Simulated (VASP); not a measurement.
# MgF2: single point with PBE

MgF2:

```xyz
6
Lattice="4.6264 0.0000 0.0000 0.0000 4.6264 0.0000 0.0000 0.0000 2.9287" Properties=species:S:1:pos:R:3 pbc="T T T"
Mg    0.0000    0.0000    0.0511
Mg    2.3132    2.3132    1.5155
F     1.6152    1.6152   -0.0256
F     0.6980    3.9284    1.4388
F     3.0112    3.0112   -0.0256
F     3.9284    0.6980    1.4388
```

This cell differs from its parent crystal: strained and its atoms moved.

* Program: VASP 6.6.1
* Task: single point
* Functional: PBE
* Potentials or basis: VASP PAW PBE potentials, release 64 (Mg, F)
* Cutoff: 520 eV
* k mesh: 6 × 6 × 8
* Occupations: gaussian, width 0.02 eV
* Spin: no spin polarisation

- Pressure: 40.6 GPa
- Largest force: 7.387 eV/Å
- Band gap on the k mesh: 6.80 eV

Forces on the atoms (eV/Å):
```
Mg   0.000  0.000 -3.517
Mg   0.000  0.000 -3.517
F   -5.073 -5.073  1.759
F    5.073 -5.073  1.759
F    5.073  5.073  1.759
F   -5.073  5.073  1.759
```

Stress tensor (GPa, compression positive):
```
32.23  0.00  0.00
 0.00 32.23  0.00
 0.00  0.00 57.48
```

Levels at points of the mesh, in eV from the valence-band top:
```
           k point  band 12  band 13  band 14  band 15  band 16  band 17  band 18  band 19  band 20  band 21
(0.00, 0.00, 0.00)    -1.97    -1.94    -0.58     0.00     0.00     6.80    12.67    12.67    12.80    13.56
(0.50, 0.00, 0.00)    -1.89    -1.22    -1.22    -0.47    -0.47     9.13     9.13    13.43    13.43    15.02
(0.50, 0.50, 0.00)    -1.99    -1.21    -1.21    -0.06    -0.06    10.57    10.57    10.74    10.74    16.95
(0.00, 0.00, 0.50)    -1.93    -1.34    -1.34    -0.37    -0.37    11.42    11.42    14.30    14.30    15.05
(0.50, 0.00, 0.50)    -2.09    -1.08    -1.08    -0.26    -0.26    12.12    12.12    13.01    13.01    15.44
(0.50, 0.50, 0.50)    -1.61    -0.99    -0.98    -0.41    -0.41    12.20    12.20    13.95    13.95    14.30
```

Wall time 74 s on 1 thread of AMD EPYC 7R43 64-Core Processor (Zen 3) (shared host), peak memory 0.18 GiB.

Caveat: the cell differs from its parent crystal (strained and its atoms moved); the cell stands under pressure; forces of over 1 eV/Å act on the atoms, so gaps and moduli don't describe the material at rest. A k mesh can miss the band edges.
